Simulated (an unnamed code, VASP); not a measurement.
**AlGa3N4 in VASP and in the unnamed code**

File INCAR:

```
PREC = Accurate
ENCUT = 520
EDIFF = 1E-6
ISMEAR = 0
SIGMA = 0.05
LREAL = False
LASPH = True
NELM = 100
ALGO = Normal
ISIF = 2
LWAVE = False
LCHARG = False
GGA = PS
NBANDS = 41
```

File KPOINTS:

```
Automatic mesh
0
Gamma
  6 6 6
```

File POSCAR:

```
AlGa3N4
1.0
    4.4676279261      0.0000000000      0.0000000000
    0.0000000000      4.4676279261      0.0000000000
    0.0000000000      0.0000000000      4.4676279261
Al Ga N
1 3 4
Direct
    0.0000000000      0.0000000000      0.0000000000
    0.5000000000      0.5000000000      0.0000000000
    0.5000000000      0.0000000000      0.5000000000
    0.0000000000      0.5000000000      0.5000000000
    0.7550309220      0.7431604150      0.2568395850
    0.7550309220      0.2449690780      0.7550309220
    0.2449690780      0.7550309220      0.7550309220
    0.2449690780      0.2449690780      0.2449690780
```

Input for the unnamed code:

```yaml
crystal:
  lattice:
    - [4.4676279261, 0.0, 0.0]
    - [0.0, 4.4676279261, 0.0]
    - [0.0, 0.0, 4.4676279261]
  atoms:
    - { symbol: Al, position: [0.0, 0.0, 0.0] }
    - { symbol: Ga, position: [0.5, 0.5, 0.0] }
    - { symbol: Ga, position: [0.5, 0.0, 0.5] }
    - { symbol: Ga, position: [0.0, 0.5, 0.5] }
    - { symbol: "N", position: [0.755030922, 0.743160415, 0.256839585] }
    - { symbol: "N", position: [0.755030922, 0.244969078, 0.755030922] }
    - { symbol: "N", position: [0.244969078, 0.755030922, 0.755030922] }
    - { symbol: "N", position: [0.244969078, 0.244969078, 0.244969078] }
basis:
  ecutwfc: 420
kpoints:
  mp_grid: { grid: [6, 6, 6] }
hamiltonian:
  xc: pbesol
scf:
  occupations: { method: gaussian, width: 0.05 }
output:
  forces: true
  stress: true
  eigenvalues: true
```

Alike in both runs: task single point; functional PBEsol; k mesh 6 × 6 × 6; occupations gaussian, width 0.05 eV; no spin polarisation.

|  | VASP | unnamed code |
| --- | --- | --- |
| version | VASP 6.6.1 | unnamed code |
| potentials or method | VASP PAW PBE potentials, release 64 (Al, Ga_d, N) | scalar-relativistic, plane waves, PAW |
| plane-wave cutoff (eV) | 520 | 420 |
| valence electrons in the cell | 62 | 62 |

VASP gave:

```
gap on the k mesh at the Fermi level (eV)                     : 2.27
least direct gap on the mesh (eV)                             : 2.27
pressure (GPa)                                                : 0.0
traceless stress, the component that is largest in VASP (GPa) : 0.87
rms of the force components (eV/Å)                            : 0.325
```

Q: What did the unnamed code give for the same quantities?

A: gap on the k mesh at the Fermi level (eV): 2.25; least direct gap on the mesh (eV): 2.25; pressure (GPa): 0.2; traceless stress, the component that is largest in VASP (GPa): 0.88; rms of the force components (eV/Å): 0.328.

VASP's potentials were made for PBE, not for PBEsol. Atom by atom the forces differ by 0.005 eV/Å (rms over components). The functional is the same, so the differences come from potentials, cutoffs and numerics.

How long it took:

- unnamed code: 21 s of wall time on 2 threads of an Intel Xeon at 2.5 GHz (Skylake/Cascade Lake), started by `dft run input.yaml --threads 2 --pin off --max-ram 5120MiB --backend cpu --events-out ev --progress --plain --runs-dir out`.

Each run was timed once on a host shared with other jobs, which can slow it. A time includes anything else that the run computed. The unnamed code was a development build.
